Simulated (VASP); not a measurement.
# H2Pt9Se18S in VASP: a series of runs

Runs on H2Pt9Se18S. Level: PBEsol. Tasks: single point.

Program: VASP 6.6.1. These are calculated values, not measurements. Logs are shortened: lines on timing, memory, paths and dates and some standing lists are left out, and cuts for length are marked.

## (1) The cell of the first run

The cell holds a slab with vacuum, 30 atoms: a = 11.250 Å, b = 11.250 Å, c = 13.900 Å, α = 90.00°, β = 90.00°, γ = 120.00°.

## (2) Single point, PBEsol

File INCAR:

```
SYSTEM = H2Pt9Se18S
ALGO     = Normal         ! electronic algorithm
EDIFF    = 1E-6           ! SCF threshold, eV
ENCUT    = 400            ! plane-wave cutoff, eV
GGA      = PS             ! functional
GGA_COMPAT= .FALSE.      
ISIF     = 2              ! what is computed and relaxed
ISMEAR   = -1             ! smearing method
LASPH    = .TRUE.         ! aspherical terms in the spheres
LCHARG   = .FALSE.        ! write CHGCAR
LREAL    = .FALSE.        ! projectors in reciprocal space
LWAVE    = .FALSE.        ! write WAVECAR
NBANDS   = 124            ! bands
NELM     = 120            ! most SCF steps
NELMDL   = -8           
PREC     = Accurate       ! precision mode
SIGMA    = 0.05           ! smearing width, eV
```

File KPOINTS:

```
k-points
0
G
  1 1 1
  0 0 0
```

File POSCAR:

```
H2Pt9Se18S
1.0
   11.2500000000      0.0000000000      0.0000000000
   -5.6250000000      9.7427860000      0.0000000000
    0.0000000000      0.0000000000     13.9000000000
Pt Se S H
9 18 1 2
Direct
    0.0028978906      0.0076980034      0.1640863309
   -0.0081351935      0.3267340574      0.1721582734
    0.0052641310      0.6825460397      0.1735107914
    0.3410523884     -0.0062507788      0.1643093525
    0.3386439523      0.3489145713      0.1603381295
    0.3391661734      0.6654256801      0.1553741007
    0.6719943021     -0.0006158403      0.1609280576
    0.6788056818      0.3415758080      0.1771294964
    0.6902249331      0.6782454218      0.1723597122
    0.2215654175      0.0987397239      0.2616474820
    0.1143901536      0.2330647517      0.0715107914
    0.2270160991      0.4353477537      0.2578848921
    0.0786847966      0.5480362599      0.0885467626
    0.2285706459      0.7837901808      0.2687625899
    0.1113093915      0.8926810052      0.0764172662
    0.5573160932      0.0892455197      0.2640863309
    0.4455676423      0.2101041735      0.0832733813
    0.5785431492      0.4627218539      0.2535467626
    0.4644468716      0.5675070765      0.0769424460
    0.5573971257      0.7629542515      0.2597985612
    0.4546372896      0.8881545792      0.0703741007
    0.8851927365      0.1060476952      0.2559352518
    0.7766673064      0.2207479462      0.0695755396
    0.9029169673      0.4464739347      0.2641870504
    0.7840177227      0.5534043342      0.0901438849
    0.9064583942      0.7908723439      0.2585971223
    0.7812696524      0.9007793048      0.0771654676
    0.4140450220      0.8739389329      0.4721079137
    0.5419679926      0.8995270963      0.4362014388
    0.3664247408      0.9004405927      0.3901223022
```

Potentials or basis: VASP PAW PBE potentials, release 64 (Pt, Se, S, H).

Started as:

```console
> cat potpaw_PBE.64/Pt/POTCAR potpaw_PBE.64/Se/POTCAR potpaw_PBE.64/S/POTCAR potpaw_PBE.64/H/POTCAR > POTCAR
> mpirun -np 1 vasp_gam > vasp.out
```

OUTCAR:

```text
SYSTEM = H2Pt9Se18S
   EDIFF = 1E-6
   ENCUT = 400
   GGA = PS
   ISIF = 2
   ISMEAR = -1
   LASPH = .TRUE.
   LREAL = .FALSE.
   NELM = 120
   NELMDL = -8
   PREC = Accurate

 ion  position               nearest neighbor table
   1  0.003  0.008  0.164-  22 2.46  27 2.47  26 2.49  15 2.49  10 2.53  11 2.55
   2  0.992  0.327  0.172-  24 2.41  22 2.45  13 2.46  11 2.53  23 2.54  12 2.58
   3  0.005  0.683  0.174-  26 2.34  13 2.37  15 2.45  25 2.46  14 2.55  24 2.63
   4  0.341  0.994  0.164-  17 2.39  21 2.50  14 2.51  16 2.53  15 2.55  10 2.57
   5  0.339  0.349  0.160-  12 2.36  19 2.43  11 2.51  17 2.63  18 2.67  10 2.82
   6  0.339  0.665  0.155-  19 2.44  21 2.47  20 2.58  12 2.66  13 2.71  14 2.73
   7  0.672  0.999  0.161-  27 2.34  16 2.46  22 2.46  21 2.46  23 2.50  20 2.68
   8  0.679  0.342  0.177-  25 2.39  18 2.41  24 2.50  23 2.61  17 2.63  16 2.74
   9  0.690  0.678  0.172-  18 2.38  25 2.42  26 2.42  20 2.46  27 2.55  19 2.57
  10  0.222  0.099  0.262-   1 2.53   4 2.57   5 2.82
  11  0.114  0.233  0.072-   5 2.51   2 2.53   1 2.55
  12  0.227  0.435  0.258-   5 2.36   2 2.58   6 2.66
  13  0.079  0.548  0.089-   3 2.37   2 2.46   6 2.71
  14  0.229  0.784  0.269-   4 2.51   3 2.55   6 2.73
  15  0.111  0.893  0.076-   3 2.45   1 2.49   4 2.55
[... 10 lines left out ...]
  26  0.906  0.791  0.259-   3 2.34   9 2.42   1 2.49
  27  0.781  0.901  0.077-   7 2.34   1 2.47   9 2.55
  28  0.414  0.874  0.472-  30 1.35  29 1.41
  29  0.542  0.900  0.436-  28 1.41
  30  0.366  0.900  0.390-  28 1.35

  LATTYP: Found a hexagonal cell.
 ALAT       =    11.2500000000
 C/A-ratio  =     1.2355555556

  Lattice vectors:

 A1 = (  11.2500000000,   0.0000000000,   0.0000000000)
 A2 = (  -5.6250000000,   9.7427860000,   0.0000000000)
 A3 = (   0.0000000000,   0.0000000000,  13.9000000000)

Analysis of symmetry for initial positions (statically):
=====================================================================
 Subroutine PRICEL returns:
 Original cell was already a primitive cell.

 Routine SETGRP: Setting up the symmetry group for a
 hexagonal supercell.

 Subroutine GETGRP returns: Found  1 space group operations
 (whereof  1 operations were pure point group operations)
 out of a pool of 24 trial point group operations.

The static configuration has the point symmetry C_1 .

Analysis of symmetry for dynamics (positions and initial velocities):
=====================================================================
 Subroutine PRICEL returns:
 Original cell was already a primitive cell.

 Routine SETGRP: Setting up the symmetry group for a
 hexagonal supercell.

 Subroutine GETGRP returns: Found  1 space group operations
 (whereof  1 operations were pure point group operations)
 out of a pool of 24 trial point group operations.

The dynamic configuration has the point symmetry C_1 .

 Subroutine INISYM returns: Found  1 space group operations
 (whereof  1 operations are pure point group operations),
 and found     1 'primitive' translations

----------------------------------------------------------------------------------------

                                     Primitive cell

  volume of cell :    1523.5282

  direct lattice vectors                    reciprocal lattice vectors
    11.250000000  0.000000000  0.000000000     0.088888889  0.051320023  0.000000000
    -5.625000000  9.742786000  0.000000000     0.000000000  0.102640046  0.000000000
     0.000000000  0.000000000 13.900000000     0.000000000  0.000000000  0.071942446

  length of vectors
    11.250000000 11.250000180 13.900000000     0.102640047  0.102640046  0.071942446

  position of ions in fractional coordinates (direct lattice)
     0.002897891  0.007698003  0.164086331
     0.991864806  0.326734057  0.172158273
     0.005264131  0.682546040  0.173510791
     0.341052388  0.993749221  0.164309352
     0.338643952  0.348914571  0.160338129
     0.339166173  0.665425680  0.155374101
[... 22 lines left out ...]
     0.541967993  0.899527096  0.436201439
     0.366424741  0.900440593  0.390122302

  ion indices of the primitive-cell ions
   primitive index   ion index
                 1           1
                 2           2
                 3           3
                 4           4
                 5           5
                 6           6
[... 22 lines left out ...]
                29          29
                30          30

----------------------------------------------------------------------------------------

 KPOINTS: k-points

Automatic generation of k-mesh.
 Grid dimensions read from file:
 generate k-points for:    1    1    1

 Generating k-lattice:

  Cartesian coordinates                     Fractional coordinates (reciprocal lattice)
     0.088888889  0.051320023  0.000000000     1.000000000  0.000000000  0.000000000
     0.000000000  0.102640046  0.000000000     0.000000000  1.000000000  0.000000000
     0.000000000  0.000000000  0.071942446     0.000000000  0.000000000  1.000000000

  Length of vectors
     0.102640047  0.102640046  0.071942446

  Shift w.r.t. Gamma in fractional coordinates (k-lattice)
     0.000000000  0.000000000  0.000000000

 Subroutine IBZKPT returns following result:
 ===========================================

 Found      1 irreducible k-points:

 Following reciprocal coordinates:
            Coordinates               Weight
  0.000000  0.000000  0.000000      1.000000
   k-points           NKPTS =      1   k-points in BZ     NKDIM =      1   number of bands    NBANDS=    124
   number of dos      NEDOS =    301   number of ions     NIONS =     30
   total plane-waves  NPLWV = 614400
   dimension x,y,z NGX =    80 NGY =   80 NGZ =   96
   dimension x,y,z NGXF=   160 NGYF=  160 NGZF=  192
   ions per type =               9  18   1   2
   NGX,Y,Z   is equivalent  to a cutoff of  11.82, 11.82, 11.48 a.u.
   NGXF,Y,Z  is equivalent  to a cutoff of  23.64, 23.64, 22.96 a.u.
 SYSTEM =  H2Pt9Se18S
   PREC   = accura    normal or accurate (medium, high low for compatibility)
   ISTART =      0    job   : 0-new  1-cont  2-samecut
   ICHARG =      2    charge: 1-file 2-atom 10-const
   ISPIN  =      1    spin polarized calculation?
   LNONCOLLINEAR =      F non collinear calculations
   LSORBIT =      F    spin-orbit coupling
   LASPH  =      T    aspherical Exc in radial PAW
   ENCUT  =  400.0 eV  29.40 Ry    5.42 a.u.  18.35 18.35 22.67*2*pi/ulx,y,z
   NELM   =    120;   NELMIN=  2; NELMDL= -8     # of ELM steps
   EDIFF  = 0.1E-05   stopping-criterion for ELM
   LREAL  =      F    real-space projection
   EDIFFG = 0.1E-04   stopping-criterion for IOM
   NSW    =      0    number of steps for IOM
   IBRION =     -1    ionic relax: 0-MD 1-quasi-New 2-CG
   NFREE  =      0    steps in history (QN), initial steepest desc. (CG)
   ISIF   =      2    stress and relaxation
   ISYM   =      2    0-nonsym 1-usesym 2-fastsym
   POTIM  = 0.5000    time-step for ionic-motion
   TEBEG  =    0.0;   TEEND  =   0.0 temperature during run
   PSTRESS=    0.0 pullay stress
   NELECT =     206.0000    total number of electrons
   NUPDOWN=      -1.0000    fix difference up-down
   EMIN   =  10.00;   EMAX   =-10.00  energy-range for DOS
   EFERMI =   0.00;   METHOD = LEGACY
   ISMEAR =    -1;   SIGMA  =   0.05  broadening in eV -4-tet -1-fermi 0-gaus
   EFERMI_NEDOS =   21; number of points for ismear=-14 and -15
   IALGO  =     38    algorithm
   IMIX   =      4    mixing-type and parameters
     AMIX     =   0.40;   BMIX     =  1.00
     AMIX_MAG =   1.60;   BMIX_MAG =  1.00
  volume/ion in A,a.u.               =      50.78       342.71
  Fermi-wavevector in a.u.,A,eV,Ry     =   0.840260  1.587861  9.606217  0.706037
  Thomas-Fermi vector in A             =   1.954613
   LORBIT       =      0    0 simple, 1 ext, 2 COOP (PROOUT), +10 PAW based schemes
   GGA     = PS    functional components
   LHFCALC =     F    Hartree Fock is set to
   AEXX    =    0.0000 exact exchange contribution
   IVDW    =     0    specifies the selected vdW correction
   LEPSILON=     F    determine dielectric tensor
   LRPA    =     F    only Hartree local field effects (RPA)
 non-spin polarized calculation
  energy-cutoff  :      400.00
  volume of cell :     1523.53
 maximum number of plane-waves:     13841
 NGX is ok and might be reduce to    80
   NGX = 37   NGY = 37   NGZ = 45

 number of electron     206.0000000 magnetization

 Free energy of the ion-electron system (eV)
  ---------------------------------------------------
  ext. energy  EPLUGINS =         0.00000000
  ---------------------------------------------------
  free energy    TOTEN  =      -150.85716451 eV

  energy without entropy =     -150.85713977  energy(sigma->0) =     -150.85715214

 E-fermi :  -0.8591     XC(G=0):  -4.9505

 val. band max:       -1.4466026015   @ k =   0.0000   0.0000   0.0000
 cond. band min:      -0.2768194952   @ k =   0.0000   0.0000   0.0000
 fundamental gap:      1.1697831062
 Fermi energy:        -0.8591282321

 k-point     1 :       0.0000    0.0000    0.0000
  band No.  band energies     occupation
      1     -15.9543      2.00000
      2     -15.1588      2.00000
      3     -15.0884      2.00000
      4     -14.8879      2.00000
      5     -14.7704      2.00000
      6     -14.7315      2.00000
[... 107 lines left out ...]
    114       0.7658      0.00000
    115       0.8887      0.00000
 [bands above 115 left out]

------------------------ aborting loop because EDIFF is reached ----------------------------------------

  FORCE on cell =-STRESS in cart. coord.  units (eV):
  Direction    XX          YY          ZZ          XY          YZ          ZX
  --------------------------------------------------------------------------------------
  -------------------------------------------------------------------------------------
  Total       -1.5286271     -2.3434938      4.5341752     -5.4000971      3.2004284     -9.0028771
  in kB       -1.6075395     -2.4644721      4.7682432     -5.6788666      3.3656443     -9.4676330
  external PRESSURE =       0.2320772 kB  Pullay stress =       0.0000000 kB

 VOLUME and BASIS-vectors are now :
 -----------------------------------------------------------------------------
  energy-cutoff  :      400.00
  volume of cell :     1523.53
      direct lattice vectors                 reciprocal lattice vectors
    11.250000000  0.000000000  0.000000000     0.088888889  0.051320023  0.000000000
    -5.625000000  9.742786000  0.000000000     0.000000000  0.102640046  0.000000000
     0.000000000  0.000000000 13.900000000     0.000000000  0.000000000  0.071942446

 POSITION                                       TOTAL-FORCE (eV/Angst)
 -----------------------------------------------------------------------------------
     -0.01070      0.07500      2.28080         0.943211      0.248056      0.179749
      9.32060      3.18330      2.39300         0.992548      0.724066     -0.628637
     -3.78010      6.64990      2.41180         1.278259     -1.578229      0.852757
     -1.75300      9.68189      2.28390        -0.903160     -0.008913      1.218057
      1.84710      3.39940      2.22870         2.198696     -2.112726      0.640421
      0.07260      6.48310      2.15970        -0.733487     -0.258420      2.117835
[... 22 lines left out ...]
      1.03730      8.76390      6.06320        -1.240630     -0.141277      0.131337
     -0.94270      8.77280      5.42270         0.248179      0.185085     -0.154312
 -----------------------------------------------------------------------------------
    total drift:                               -0.000107     -0.000294      0.000029

  FREE ENERGIE OF THE ION-ELECTRON SYSTEM (eV)
  ---------------------------------------------------
  free  energy   TOTEN  =      -150.8571645054 eV

  energy  without entropy=     -150.8571397724  energy(sigma->0) =     -150.85715214
```

It took 4.3 min on 1 thread of AMD EPYC 9R45 (Zen 5), shared host; peak memory 1.1 GiB.

Results:

```yaml
Free_energy: -150.8572 eV
Largest_force: 3.116 eV/Å
```

Forces on the atoms (eV/Å):
```
Pt   0.943  0.248  0.180
Pt   0.993  0.724 -0.629
Pt   1.278 -1.578  0.853
Pt  -0.903 -0.009  1.218
Pt   2.199 -2.113  0.640
Pt  -0.733 -0.258  2.118
Pt  -1.107 -0.326  1.457
Pt   0.018 -2.231 -0.447
Pt  -1.817  0.062 -1.081
Se   0.036  0.870 -0.904
Se  -0.135 -0.293  0.423
Se  -1.211  1.217 -0.360
Se   2.474  0.301 -1.510
Se   0.222 -0.731 -1.672
Se   0.392  0.431 -0.302
Se  -0.434  1.234 -0.689
Se   0.232  1.596 -0.441
Se  -1.094 -1.396  1.181
Se  -0.122 -0.092 -0.556
Se  -0.676  1.044 -0.578
Se  -0.565 -0.198 -0.200
Se   0.264  0.017  0.473
Se  -0.179  0.237  0.998
Se  -1.046  0.345  0.690
Se   0.180  0.628 -1.457
Se  -0.849  1.100  1.222
Se   1.445 -0.929 -1.123
S    1.190  0.053  0.520
H   -1.241 -0.141  0.131
H    0.248  0.185 -0.154
```

Caveat: the k points lie up to 0.64 Å⁻¹ apart; the PAW data sets were made with another functional, which shifts forces and pressure a little; spin-orbit coupling is left out, which moves the levels of the heavy elements.

## (3) Single point, PBEsol

File INCAR:

```
  ALGO = Normal
  EDIFF = 1E-6
  ENCUT = 400
  GGA = PS
  GGA_COMPAT = False
  ISIF = 2
  ISMEAR = -1
  LASPH = True
  LCHARG = True
  LELF = True
  LREAL = False
  LVHAR = True
  LWAVE = False
  NBANDS = 124
  NELM = 120
  NELMDL = -8
  PREC = Accurate
  SIGMA = 0.05
```

File KPOINTS:

```
k-points
0
Gamma
  1 1 1
```

File POSCAR:

```
H2Pt9Se18S
1.0
   11.2500000000      0.0000000000      0.0000000000
   -5.6250000000      9.7427860000      0.0000000000
    0.0000000000      0.0000000000     13.9000000000
Pt Se S H
9 18 1 2
Direct
    0.0103620450      0.0166174234      0.1604892086
   -0.0105529978      0.3257384489      0.1725755396
    0.0075333962      0.6803290147      0.1882302158
    0.3362694151     -0.0138256142      0.1677266187
    0.3474357598      0.3406315196      0.1572589928
    0.3304239864      0.6581279728      0.1566546763
    0.6600856309     -0.0088065159      0.1623453237
    0.6733930043      0.3248660086      0.1847194245
    0.6932518149      0.6880680742      0.1698417266
    0.2300106465      0.1110257374      0.2470863309
    0.1063299976      0.2349533285      0.0723741007
    0.2168628847      0.4527657695      0.2485395683
    0.0968024377      0.5472048755      0.0766618705
    0.2307903595      0.7686918300      0.2516474820
    0.1191918173      0.9029347458      0.0720791367
    0.5578997998      0.0951062663      0.2583165468
    0.4673060054      0.2338653441      0.0828201439
    0.5552566068      0.4441132136      0.2672086331
    0.4762685420      0.5743326396      0.0673884892
    0.5524127633      0.7738033043      0.2492374101
    0.4439015569      0.8788964471      0.0603956835
    0.8803791687      0.0989450040      0.2600647482
    0.7685273214      0.2221746429      0.0807050360
    0.8927150898      0.4534124018      0.2820143885
    0.7990722583      0.5658956278      0.0828561151
    0.9139914525      0.8270940160      0.2785323741
    0.8000193373      0.8867586746      0.0572733813
    0.4073690116      0.8671646899      0.4797769784
    0.5369512355      0.9845335821      0.4575251799
    0.3584804629      0.9558764813      0.4908992806
```

Potentials or basis: VASP PAW PBE potentials, release 64 (Pt, Se, S, H).

Started as:

```console
> cat potpaw_PBE.64/Pt/POTCAR potpaw_PBE.64/Se/POTCAR potpaw_PBE.64/S/POTCAR potpaw_PBE.64/H/POTCAR > POTCAR
> mpirun -np 1 vasp_gam > vasp.out
```

It took 4.4 min on 1 thread of AMD EPYC 9R45 (Zen 5), shared host; peak memory 1.1 GiB.

Results (log left out):

```yaml
Free_energy: -150.9042 eV
Largest_force: 2.359 eV/Å
```

Forces in eV/Å, atoms in the order of the input:
```
Pt   0.212 -0.481  0.011
Pt  -0.268  1.196  0.073
Pt  -0.295 -0.733 -1.858
Pt  -0.188  1.815 -1.418
Pt  -0.911  0.286  0.871
Pt   0.493  0.727 -1.301
Pt   1.130  0.161 -1.242
Pt  -1.356  1.885 -0.413
Pt  -0.606 -1.492  0.302
Se  -0.024  0.906  0.402
Se   0.786  0.065 -0.247
Se   1.263 -1.304  0.607
Se  -0.382  0.346  0.747
Se   0.065  0.432  1.326
Se   0.303 -0.916  0.851
Se  -0.520 -0.113  0.531
Se   0.046 -0.920 -0.138
Se   0.305  0.618 -0.876
Se  -0.192 -0.813  0.704
Se   0.389 -0.122  0.263
Se  -0.041  0.276  1.003
Se  -0.211  0.475 -0.505
Se   0.818 -0.431  0.048
Se   0.331 -0.373 -0.970
Se  -0.425 -0.263  1.211
Se   0.243 -1.742 -1.341
Se  -1.005  0.502  1.313
S    0.590  1.652 -0.241
H   -0.660 -1.286  0.285
H    0.111 -0.356  0.000
```

Levels at points of the mesh, in eV from the Fermi level:
```
           k point  band 99  band 100  band 101  band 102  band 103  band 104  band 105  band 106  band 107  band 108
(0.00, 0.00, 0.00)    -1.13     -1.06     -0.92     -0.58     -0.54      0.53      0.63      0.76      0.78      0.84
```

Caveat: the k points lie up to 0.64 Å⁻¹ apart; the PAW data sets were made with another functional, which shifts forces and pressure a little; spin-orbit coupling is left out, which moves the levels of the heavy elements.

(Part 1 of 2 ends here.)
